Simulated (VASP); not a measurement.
# ZnSe (P4/mmm) in VASP: relaxation of cell and atoms with PBE

Aim: the relaxation of cell and atoms of ZnSe with PBE.

Program: VASP 6.6.1. These are calculated values, not measurements. Logs are shortened: lines on timing, memory, paths and dates and some standing lists are left out, and cuts for length are marked.

**1. The cell of the first run**

The structure is tetragonal, space group P4/mmm (No. 123). The conventional cell has a = 3.573 Å, b = 3.573 Å, c = 5.628 Å, α = 90.00°, β = 90.00°, γ = 90.00°. Zn (site symmetry 4/mmm) has 4 Se at 2.53 Å within 3.3 Å. Se (site symmetry 4/mmm) has 4 Zn at 2.53 Å within 3.3 Å.

The cell was generated, and may not be a known phase.

**2. Relaxation of cell and atoms, PBE**

INCAR reads:

```
SYSTEM = ZnSe
PREC = Accurate
ENCUT = 600
EDIFF = 1E-7
ISMEAR = 0
SIGMA = 0.1
LREAL = .False.
LASPH = .True.
NELM = 100
ALGO = Normal
ISIF = 3
LWAVE = .False.
LCHARG = .False.
GGA = PE
IBRION = 2
NSW = 100
EDIFFG = -0.01
```

KPOINTS reads:

```
regular mesh
0
Gamma
  16 16 10
  0 0 0
```

POSCAR reads:

```
ZnSe
1.0
    2.5268140174     -2.5268067996      0.0000000000
    2.5268140174      2.5268067996      0.0000000000
    0.0000000000      0.0000000000      5.6283417834
Zn Se
1 1
Direct
    0.0000000000      0.0000000000      0.0000000000
    0.5000000000      0.5000000000      0.0000000000
```

Potentials or basis: VASP PAW PBE potentials, release 64 (Zn, Se).

Launch:

```bash
> cat potpaw_PBE.64/Zn/POTCAR potpaw_PBE.64/Se/POTCAR > POTCAR
> mpirun -np 1 vasp_std > vasp.out
```

OUTCAR:

```text
SYSTEM = ZnSe
   PREC = Accurate
   ENCUT = 600
   EDIFF = 1E-7
   ISMEAR = 0
   LREAL = .False.
   LASPH = .True.
   NELM = 100
   ISIF = 3
   GGA = PE
   IBRION = 2
   NSW = 100
   EDIFFG = -0.01

 ion  position               nearest neighbor table
   1  0.000  0.000  0.000-   2 2.53   2 2.53   2 2.53   2 2.53
   2  0.500  0.500  0.000-   1 2.53   1 2.53   1 2.53   1 2.53

  LATTYP: Found a simple tetragonal cell.
 ALAT       =     3.5734495492
 C/A-ratio  =     1.5750444230

  Lattice vectors:

 A1 = (   2.5268140174,  -2.5268067996,   0.0000000000)
 A2 = (   2.5268140174,   2.5268067996,   0.0000000000)
 A3 = (   0.0000000000,   0.0000000000,   5.6283417834)

Analysis of symmetry for initial positions (statically):
=====================================================================
 Subroutine PRICEL returns:
 Original cell was already a primitive cell.

 Routine SETGRP: Setting up the symmetry group for a
 simple tetragonal supercell.

 Subroutine GETGRP returns: Found 16 space group operations
 (whereof 16 operations were pure point group operations)
 out of a pool of 16 trial point group operations.

The static configuration has the point symmetry D_4h.

Analysis of symmetry for dynamics (positions and initial velocities):
=====================================================================
 Subroutine PRICEL returns:
 Original cell was already a primitive cell.

 Routine SETGRP: Setting up the symmetry group for a
 simple tetragonal supercell.

 Subroutine GETGRP returns: Found 16 space group operations
 (whereof 16 operations were pure point group operations)
 out of a pool of 16 trial point group operations.

The dynamic configuration has the point symmetry D_4h.

 Subroutine INISYM returns: Found 16 space group operations
 (whereof 16 operations are pure point group operations),
 and found     1 'primitive' translations

----------------------------------------------------------------------------------------

                                     Primitive cell

  volume of cell :      71.8713

  direct lattice vectors                    reciprocal lattice vectors
     2.526814017 -2.526806800  0.000000000     0.197877642 -0.197878207  0.000000000
     2.526814017  2.526806800  0.000000000     0.197877642  0.197878207  0.000000000
     0.000000000  0.000000000  5.628341783     0.000000000  0.000000000  0.177672224

  length of vectors
     3.573449549  3.573449549  5.628341783     0.279841645  0.279841645  0.177672224

[... 103 lines left out ...]
  Thomas-Fermi vector in A             =   2.166095
   LORBIT       =      0    0 simple, 1 ext, 2 COOP (PROOUT), +10 PAW based schemes
   GGA     = PE    functional components
   LHFCALC =     F    Hartree Fock is set to
   AEXX    =    0.0000 exact exchange contribution
   IVDW    =     0    specifies the selected vdW correction
   LEPSILON=     F    determine dielectric tensor
   LRPA    =     F    only Hartree local field effects (RPA)
 conjugate gradient relaxation of ions
 non-spin polarized calculation
 Gauss-broadening in eV      SIGMA  =   0.10
  energy-cutoff  :      600.00
  volume of cell :       71.87
 maximum number of plane-waves:      2424
 NGX is ok and might be reduce to    30

--------------------------------------- Ionic step        1  -------------------------------------------

 number of electron      17.9999997 magnetization

 Free energy of the ion-electron system (eV)
  ---------------------------------------------------
  ext. energy  EPLUGINS =         0.00000000
  ---------------------------------------------------
  free energy    TOTEN  =        -4.96500725 eV

  energy without entropy =       -4.96390726  energy(sigma->0) =       -4.96445726

------------------------ aborting loop because EDIFF is reached ----------------------------------------

  FORCE on cell =-STRESS in cart. coord.  units (eV):
  Direction    XX          YY          ZZ          XY          YZ          ZX
  --------------------------------------------------------------------------------------
  -------------------------------------------------------------------------------------
  Total        0.0781349      0.0781344      0.0004691      0.0000000      0.0000000      0.0000000
  in kB        1.7418058      1.7417958      0.0104578      0.0000000      0.0000000      0.0000000
  external PRESSURE =       1.1646865 kB  Pullay stress =       0.0000000 kB
[... 59 lines left out ...]
--------------------------------------- Ionic step        3  -------------------------------------------

 number of electron      17.9999996 magnetization

 Free energy of the ion-electron system (eV)
  ---------------------------------------------------
  ext. energy  EPLUGINS =         0.00000000
  ---------------------------------------------------
  free energy    TOTEN  =        -4.96509022 eV

  energy without entropy =       -4.96398275  energy(sigma->0) =       -4.96453648

 E-fermi :  -0.6898     XC(G=0):  -6.8940

 val. band max:       -0.8661875297   @ k =   0.3750   0.0625   0.5000
 cond. band min:      -0.6105573198   @ k =   0.4375   0.0625   0.0000
 fundamental gap:      0.2556302099
 Fermi energy:        -0.6898039581

 k-point     1 :       0.0000    0.0000    0.0000
  band No.  band energies     occupation
      1     -13.9754      2.00000
      2      -7.6200      2.00000
      3      -7.5261      2.00000
      4      -7.4299      2.00000
      5      -7.4299      2.00000
      6      -7.3848      2.00000
      7      -3.0212      2.00000
      8      -2.0332      2.00000
      9      -2.0331      2.00000
     10      -0.2916      0.00000
     11       3.4680      0.00000
     12       5.9809      0.00000
     13       6.0504      0.00000
[... 354 lines left out ...]
  band No.  band energies     occupation
      1     -12.9756      2.00000
      2      -8.0048      2.00000
      3      -7.7832      2.00000
      4      -7.5541      2.00000
      5      -7.4314      2.00000
      6      -7.4044      2.00000
      7      -6.0101      2.00000
      8      -1.5332      2.00000
      9      -1.2366      2.00000
     10       2.7460      0.00000
     11       2.7752      0.00000
     12       5.1629      0.00000
     13       6.2882      0.00000

 [... further k-points ...]

------------------------ aborting loop because EDIFF is reached ----------------------------------------

  FORCE on cell =-STRESS in cart. coord.  units (eV):
  Direction    XX          YY          ZZ          XY          YZ          ZX
  --------------------------------------------------------------------------------------
  -------------------------------------------------------------------------------------
  Total       -0.0013039     -0.0013039     -0.0038002      0.0000000     -0.0000000      0.0000000
  in kB       -0.0290051     -0.0290049     -0.0845331      0.0000000     -0.0000000      0.0000000
  external PRESSURE =      -0.0475144 kB  Pullay stress =       0.0000000 kB
[... 17 lines left out ...]
  FREE ENERGIE OF THE ION-ELECTRON SYSTEM (eV)
  ---------------------------------------------------
  free  energy   TOTEN  =        -4.9650902163 eV

  energy  without entropy=       -4.9639827495  energy(sigma->0) =       -4.96453648

 reached required accuracy - stopping structural energy minimisation
```

It took 10 min on 1 thread of Intel Xeon Platinum 8259CL at 2.50GHz (Skylake/Cascade Lake), shared host; peak memory 0.49 GiB.

What came out:

```
Free energy                           : -4.9651 eV
Relaxed cell                          : a = 3.577 Å, b = 3.577 Å, c = 5.628 Å, α = 90.00°, β = 90.00°, γ = 90.00°
Space group after relaxing (to 0.1 Å) : P4/mmm (No. 123)
Energy gained by relaxing             : 0.0 meV/atom
Ionic steps                           : 3
Pressure after relaxing               : 0.0 GPa
Band gap on the k mesh                : zero (bands 9 and 10 overlap by 1.10 eV)
```

Final structure:
```
CELL_PARAMETERS angstrom
2.52954 -2.52953 0.00000
2.52954 2.52953 0.00000
0.00000 0.00000 5.62838
ATOMIC_POSITIONS crystal
Zn 0.00000 0.00000 0.00000
Se 0.50000 0.50000 0.00000
```

Caveat: the relaxation moved the vacuum too, so the length across it says nothing of the material.

The gap in the log of VASP goes by the Fermi energy; the results here count the filled bands.